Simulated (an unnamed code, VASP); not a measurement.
This is a calculation of PtSe for VASP 6.6.1.

POSCAR

```
PtSe
1.0
    0.0000000000      2.7984111300      2.7984111300
    2.7984111300      0.0000000000      2.7984111300
    2.7984111300      2.7984111300      0.0000000000
Pt Se
1 1
Direct
    0.5000000000      0.5000000000      0.5000000000
    0.0000000000      0.0000000000      0.0000000000
```

Contents of INCAR.step1:

```
SYSTEM = PtSe
PREC = Accurate
ENCUT = 600
EDIFF = 1E-5
ISMEAR = -1
SIGMA = 0.05
LREAL = .FALSE.
LASPH = .TRUE.
NELM = 60
ALGO = Normal
LWAVE = .TRUE.
LCHARG = .FALSE.
GGA = PE
NBANDS = 15
```

INCAR.step2

```
SYSTEM = PtSe
PREC = Accurate
ENCUT = 600
EDIFF = 1E-7
ISMEAR = -1
SIGMA = 0.05
LREAL = .FALSE.
LASPH = .TRUE.
NELM = 60
ALGO = Normal
ISIF = 3
LWAVE = .FALSE.
LCHARG = .FALSE.
GGA = PE
LHFCALC = .TRUE.
HFSCREEN = 0.2079
PRECFOCK = Normal
IBRION = 2
NSW = 60
EDIFFG = -0.01
ISTART = 1
```

The input KPOINTS:

```
regular mesh
0
G
  4 4 4
  0 0 0
```

Potentials or basis: VASP PAW PBE potentials, release 64 (Pt, Se).

Run with:

```sh
$ cat potpaw_PBE.64/Pt/POTCAR potpaw_PBE.64/Se/POTCAR > POTCAR
$ cp INCAR.step1 INCAR
$ mpirun -np 1 vasp_std > vasp.out
$ cp INCAR.step2 INCAR
$ mpirun -np 1 vasp_std > vasp.out
```

Task: Set up the same calculation for the unnamed code. Potentials there: unnamed-code PAW.

Result: As run (the cutoff follows the program's own potentials):

The input input.yaml:

```yaml
crystal:
  lattice:
    - [0.0, 2.79841113, 2.79841113]
    - [2.79841113, 0.0, 2.79841113]
    - [2.79841113, 2.79841113, 0.0]
  atoms:
    - { symbol: Pt, position: [0.5, 0.5, 0.5] }
    - { symbol: Se, position: [0.0, 0.0, 0.0] }
hamiltonian:
  xc: hse06
  pseudopotentials: { kind: paw }
kpoints:
  mp_grid: { grid: [4, 4, 4] }
scf:
  occupations: { method: fermi_dirac, width: 0.05 }
output:
  forces: true
  stress: true
  eigenvalues: true
relax:
  f_tol: 0.01
  max_steps: 40
  cell: { stress_tol: 0.05 }
```

Potentials or basis: unnamed-code PAW.

Command:

```sh
$ dft run input.yaml --threads 2 --pin off --max-ram 5632MiB --backend cpu --events-out ev --progress --plain --runs-dir out
```

Both were run:

|  | VASP | unnamed code | unnamed code less VASP |
| --- | --- | --- | --- |
| gap on the k mesh at the Fermi level, each at its own relaxed structure (eV) | none | none | - |
| relaxed volume (Å³/atom) | 17.92 | 17.93 | +0.014 |
| relaxed length of the cell vector where the two differ most in proportion (Å) | 3.701 | 3.702 | +0.0010 |

A gap of «none» marks a metal or a gap that the smearing closes. VASP's potentials hold 16 valence electrons a cell and the unnamed code's 34, so a difference there can come from the potentials and not from the codes.

The k mesh is coarse, so the values compare programs but aren't converged. Neither program's run includes spin-orbit coupling. Noted on VASP's run: the volume moved by over 15 %. Noted on the unnamed code's run: the volume moved by over 15 %; the plane-wave basis is chosen anew once the cell has moved, so the energies of steps on either side of that aren't comparable.

Time and hardware:

|  | VASP | unnamed code |
| --- | --- | --- |
| wall time | not given | 49 s |
| run on | 1 core | 2 threads |
| processor | Intel Xeon 6975P-C (Granite Rapids) | AMD EPYC 7R13 (Zen 3) |
| GPUs | none | 1 NVIDIA H100 GPU |
| launch command | `mpirun -np 1 vasp_std > vasp.out` | not recorded |

Each time is that of a single run on a shared host, so it is rough. The unnamed code's time covers its whole relaxation, of 6 steps. The unnamed code was a development build. These times show the scale of the cost.
